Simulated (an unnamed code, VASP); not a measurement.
## Two plane-wave programs on BN

File POSCAR:

```
BN
1.0
    3.6444308639      0.0181063238     -0.0129478976
   -0.0181063238     -3.5833194123     -0.0427755683
    0.0129478976     -0.0427755683     -3.6011322565
B N
4 4
Direct
   -0.0025513915      0.0010318686      0.0032424440
    0.5054528565      0.5026515159      0.0008359226
    0.5032802948     -0.0007318217      0.5022242796
    0.0010166058      0.4980590832      0.4989163641
    0.7481973466      0.7486959897      0.7476760998
    0.2496975563      0.2479610430      0.7468038966
    0.2465070388      0.7500133621      0.2483282014
    0.7483996928      0.2523189593      0.2519727919
```

Contents of INCAR.step1:

```
SYSTEM = BN
PREC     = Accurate       ! precision mode
ENCUT    = 660            ! plane-wave cutoff, eV
ISMEAR   = 0              ! smearing method
SIGMA    = 0.05           ! smearing width, eV
LREAL    = .False.        ! projectors in reciprocal space
LASPH    = .True.         ! aspherical terms in the spheres
NELM     = 120            ! most SCF steps
NBANDS   = 26             ! bands
GGA      = PE             ! functional
ALGO     = Normal         ! electronic algorithm
EDIFF    = 1E-5           ! SCF threshold, eV
LWAVE    = .True.         ! write WAVECAR
LCHARG   = .False.        ! write CHGCAR
GGA_COMPAT= .False.
```

INCAR.step2

```
SYSTEM = BN
PREC     = Accurate       ! precision mode
ENCUT    = 660            ! plane-wave cutoff, eV
EDIFF    = 1E-6           ! SCF threshold, eV
ISMEAR   = 0              ! smearing method
SIGMA    = 0.05           ! smearing width, eV
LREAL    = .False.        ! projectors in reciprocal space
LASPH    = .True.         ! aspherical terms in the spheres
NELM     = 120            ! most SCF steps
ALGO     = Normal         ! electronic algorithm
ISIF     = 2              ! what is computed and relaxed
LWAVE    = .False.        ! write WAVECAR
LCHARG   = .True.         ! write CHGCAR
METAGGA  = R2SCAN         ! meta-GGA
LMIXTAU  = .True.       
LELF     = .True.         ! ELF
LVHAR    = .True.       
NBANDS   = 26             ! bands
ISTART   = 1            
GGA_COMPAT= .False.
```

The input KPOINTS:

```
Automatic mesh
0
Gamma
  6 6 6
  0 0 0
```

Input for the unnamed code:

```yaml
crystal:
  lattice:
    - [3.6444308639, 0.0181063238, -0.0129478976]
    - [-0.0181063238, -3.5833194123, -0.0427755683]
    - [0.0129478976, -0.0427755683, -3.6011322565]
  atoms:
    - { symbol: B, position: [-0.0025513915, 0.0010318686, 0.003242444] }
    - { symbol: B, position: [0.5054528565, 0.5026515159, 0.0008359226] }
    - { symbol: B, position: [0.5032802948, -0.0007318217, 0.5022242796] }
    - { symbol: B, position: [0.0010166058, 0.4980590832, 0.4989163641] }
    - { symbol: "N", position: [0.7481973466, 0.7486959897, 0.7476760998] }
    - { symbol: "N", position: [0.2496975563, 0.247961043, 0.7468038966] }
    - { symbol: "N", position: [0.2465070388, 0.7500133621, 0.2483282014] }
    - { symbol: "N", position: [0.7483996928, 0.2523189593, 0.2519727919] }
basis:
  ecutwfc: 500
kpoints:
  mp_grid: { grid: [6, 6, 6] }
hamiltonian:
  xc: r2scan
scf:
  occupations: { method: gaussian, width: 0.025 }
output:
  forces: true
  eigenvalues: true
  stress: true
```

Alike in both runs: task single point; functional r2SCAN; k mesh 6 × 6 × 6; no spin polarisation.

|  | VASP | unnamed code |
| --- | --- | --- |
| version | VASP 6.6.1 | unnamed code |
| potentials or method | VASP PAW PBE potentials, release 64 (B, N) | scalar-relativistic, plane waves, PAW |
| plane-wave cutoff (eV) | 660 | 500 |
| occupations | gaussian, width 0.05 eV | gaussian, width 0.025 eV |
| valence electrons in the cell | 32 | 32 |

VASP gave:

| Quantity | Value |
| --- | --- |
| gap on the k mesh at the Fermi level (eV) | 4.57 |
| pressure (GPa) | 1.9 |
| traceless stress, the component that is largest in VASP (GPa) | -11.53 |
| rms of the force components (eV/Å) | 0.368 |

Problem. What did the unnamed code give for the same quantities?

Solution. gap on the k mesh at the Fermi level (eV): 4.59; pressure (GPa): 0.7; traceless stress, the component that is largest in VASP (GPa): -11.43; rms of the force components (eV/Å): 0.366.

VASP's potentials were made for PBE, not for r2SCAN. Atom by atom the forces differ by 0.004 eV/Å (rms over components).

Cost of the runs:

|  | unnamed code | VASP |
| --- | --- | --- |
| wall time | 32 s | not given |
| run on | 1 thread | 1 core |
| processor | Arm Neoverse V1 | virtual AMD Turin |
| launch command | `dft run input.yaml --threads 1 --pin off --max-ram 2560MiB --backend cpu --events-out ev --progress --plain --runs-dir out` | `mpirun -np 1 vasp_std > vasp.out` |

Each time is that of a single run on a shared host, so it is rough. A run may also have computed things that aren't shown. The unnamed code was a development build. These times show the scale of the cost.
